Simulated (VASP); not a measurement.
System: SnSe2, a slab with vacuum.

```
Sn Se
1.0
     3.87355    0.00000    0.00000
    -1.93677    3.35459    0.00000
     0.00000    0.00000   30.06503
Sn Se
1 2
Direct
  0.00000 0.00000 0.29935
  0.33333 0.66667 0.35129
  0.66667 0.33333 0.24741
```

This cell differs from its parent crystal: strain +1.0%.

Base run:

| Item | Value |
| --- | --- |
| Program | VASP 6.6.1 |
| Functional | HSE06 |
| Potentials or basis | VASP PAW PBE potentials, release 64 (Sn_d, Se) |
| Cutoff | 400 eV |
| k mesh | 6 × 6 × 1 |
| Occupations | gaussian, width 0.01 eV |
| Spin | no spin polarisation |

Its results: band gap on the k mesh 1.54 eV (least direct gap 1.85 eV); largest force 0.183 eV/Å.

Problem. The run is repeated on the same cell with these changes: functional from HSE06 to r2SCAN; cutoff from 400 eV to 520 eV; k mesh from 6 × 6 × 1 to 12 × 12 × 1. What comes out?

Solution. Band gap on the k mesh 1.17 eV (least direct gap 1.45 eV); largest force 0.008 eV/Å.

Several settings changed at once.

Caveats: the PAW data sets were made with another functional, which shifts forces and pressure a little; spin-orbit coupling is left out, which moves the levels of the heavy elements.

A k mesh can miss the band edges.

Wall time of the runs with 3 atoms in the input: HSE06 single point, 18 min on one MPI rank of Intel Xeon Platinum 8259CL (Skylake/Cascade Lake); r2SCAN single point, 36 min on one MPI rank of Intel Xeon Platinum 8375C (Ice Lake). Launch command: `mpirun -np 1 vasp_std > vasp.out`. The times give a sense of scale, and aren't a controlled comparison. The hosts were shared, so the times are rough.
